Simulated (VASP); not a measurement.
The system is TiBrF3.

```
Ti Br F
1.0
     4.22114    0.00000    0.00000
     0.00000    4.22114    0.00000
     0.00000    0.00000    4.22114
Ti Br F
1 1 3
Direct
  0.00000 0.00000 0.00000
  0.50000 0.50000 0.50000
  0.00000 0.50000 0.50000
  0.50000 0.00000 0.50000
  0.50000 0.50000 0.00000
```

The cell was generated, and may not be a known phase.

| Item | Value |
| --- | --- |
| Program | VASP 6.6.1 |
| Task | relaxation of cell and atoms |
| Functional | PBE |
| Potentials or basis | VASP PAW PBE potentials, release 64 (Ti_sv, Br, F) |
| Cutoff | 600 eV |
| k mesh | 3 × 3 × 3 |
| Occupations | gaussian, width 0.15 eV |
| Spin | collinear spin |
| Starting moments | [1.0, 0.0, 0.0, 0.0, 0.0] μB |

At the start: pressure 20.9 GPa; volume 15.04 Å³/atom.

Problem. Where does the relaxation end?

Solution. Over 3 steps the energy falls by 270.4 meV/atom and the volume is 19.51 Å³/atom (+29.7 %); space group Pm-3m (No. 221, to 0.1 Å) before and after; moment 0.18 μB per cell.

The path:
| step | energy change (eV) | largest force (eV/Å) | pressure (GPa) | volume (Å³) |
| --- | --- | --- | --- | --- |
| 1 | 0.0000 | 0.0000 | 20.94 | 75.21 |
| 2 | -1.3484 | 0.0000 | -0.79 | 98.71 |
| 3 | -1.3520 | 0.0000 | -0.21 | 97.54 |

Final structure:
```
CELL_PARAMETERS angstrom
4.60328 0.00000 0.00000
0.00000 4.60328 0.00000
0.00000 0.00000 4.60328
ATOMIC_POSITIONS crystal
Ti 0.00000 0.00000 0.00000
Br 0.50000 0.50000 0.50000
F 0.00000 0.50000 0.50000
F 0.50000 0.00000 0.50000
F 0.50000 0.50000 0.00000
```

Caveat: the k points lie up to 0.45 Å⁻¹ apart in the final cell; the volume moved by over 15 % at a fixed basis, so the end points are rough.

Timing: the PBE cell relaxation behind this (5 atoms in its input) took 3.5 min on one MPI rank of Intel Xeon 8481C. The command was `mpirun -np 1 vasp_std > vasp.out`. The host was shared with other jobs.
